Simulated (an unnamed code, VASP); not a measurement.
NaTi in VASP and in the unnamed code

```
Na Ti
1.0
     1.45782    0.84167    4.64343
    -1.45782    0.84167    4.64343
     0.00000   -1.68335    4.64343
Na Ti
1 1
Cartesian
  0.0000 0.0000 0.0000
  0.0000 0.0000 6.9651
```

Alike in both runs: task relaxation of cell and atoms; functional PBE; k mesh 6 × 6 × 6; occupations gaussian, width 0.1 eV; no spin polarisation.

|  | VASP | unnamed code |
| --- | --- | --- |
| version | VASP 6.6.1 | unnamed code |
| potentials or method | VASP PAW PBE potentials, release 64 (Na_pv, Ti_sv) | scalar-relativistic, plane waves, PAW |
| plane-wave cutoff (eV) | 600 | 420 |
| valence electrons in the cell | 19 | 21 |

```tsv
	VASP	unnamed code	unnamed code less VASP
gap on the k mesh at the Fermi level, each at its own relaxed structure (eV)	none	none	-
relaxed volume (Å³/atom)	21.45	21.60	+0.149
relaxed length of the cell vector where the two differ most in proportion (Å)	6.218	6.236	+0.0185
```

A gap of «none» marks a metal or a gap that the smearing closes. VASP's potentials hold 19 valence electrons a cell and the unnamed code's 21, so a difference there can come from the potentials and not from the codes.

The k mesh is coarse, so the values compare programs but aren't converged. Noted on VASP's run: the volume moved by over 15 %.

Time and hardware:

|  | VASP | unnamed code |
| --- | --- | --- |
| wall time | not given | 21 s |
| run on | 1 core | 1 thread |
| processor | Intel Xeon 6975P-C (Granite Rapids) | Intel Xeon Platinum 8259CL (Skylake/Cascade Lake) |
| launch command | `mpirun -np 1 vasp_std > vasp.out` | `dft run input.yaml --threads 1 --pin off --max-ram 2560MiB --backend cpu --events-out ev --progress --plain --runs-dir out` |

Each time is that of a single run on a shared host, so it is rough. The unnamed code's time covers its whole relaxation, of 11 steps. The unnamed code was a development build. These times show the scale of the cost.
